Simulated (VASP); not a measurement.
Crystal: Sc2GeTe2.

```
Sc Ge Te
1.0
     4.14462    0.00000    0.00000
     0.00000    4.14462    0.00000
     0.00000    0.00000    8.08534
Sc Ge Te
2 1 2
Direct
  0.00000 0.00000 0.17256
  0.00000 0.00000 0.82744
  0.00000 0.00000 0.50000
  0.00000 0.50000 0.00000
  0.50000 0.00000 0.00000
```

The cell was generated, and may not be a known phase.

- Program: VASP 6.6.1
- Task: relaxation of cell and atoms
- Functional: PBE
- Potentials or basis: VASP PAW PBE potentials, release 64 (Sc_sv, Ge_d, Te)
- Cutoff: 600 eV
- k mesh: 4 × 4 × 2
- Occupations: gaussian, width 0.1 eV
- Spin: no spin polarisation

At the start: pressure 30.5 GPa; volume 27.78 Å³/atom.

Problem. How do energy, volume and symmetry change on relaxing?

Solution. Over 14 steps the energy falls by 1095.5 meV/atom and the volume is 42.22 Å³/atom (+52.0 %); space group P4/mmm (No. 123, to 0.1 Å) before and after.

The path:
```
step  energy change (eV)  largest force (eV/Å)  pressure (GPa)  volume (Å³)
   1              0.0000                7.4598           30.49       138.89
   2             -3.3021                0.7649           -5.37       274.43
   3             -5.1703                0.0918           -0.69       200.45
   4             -5.1729                0.1383           -0.46       199.07
   5             -5.1732                0.1845           -0.22       197.72
   6             -5.3308                0.1627            0.71       196.90
   7             -5.3533                0.4601            1.38       196.29
   8             -5.4230                0.5716            0.29       205.63
   9             -5.4322                0.6464           -0.40       212.42
  10             -5.4332                0.6283           -0.23       210.62
  11             -5.4661                0.2695           -0.27       211.72
  12             -5.4743                0.0215           -0.27       212.65
  13             -5.4760                0.0404            0.26       210.05
  14             -5.4775                0.0322            0.03       211.09
```

Final structure:
```xyz
5
Lattice="5.0350 0.0000 0.0000 0.0000 5.0350 0.0000 0.0000 0.0000 8.3268" Properties=species:S:1:pos:R:3 pbc="T T T"
Sc    0.0000    0.0000    1.5649
Sc    0.0000    0.0000    6.7618
Ge    0.0000    0.0000    4.1634
Te    0.0000    2.5175    0.0000
Te    2.5175    0.0000    0.0000
```

Caveat: the k points lie up to 0.38 Å⁻¹ apart in the final cell; the volume moved by over 15 % at a fixed basis, so the end points are rough.

The PBE cell relaxation behind this (5 atoms in its input) took 8.6 min on one MPI rank of Intel Xeon Platinum 8488C (Sapphire Rapids). Command: `mpirun -np 1 vasp_std > vasp.out`. The host was shared with other jobs, which can slow a run.
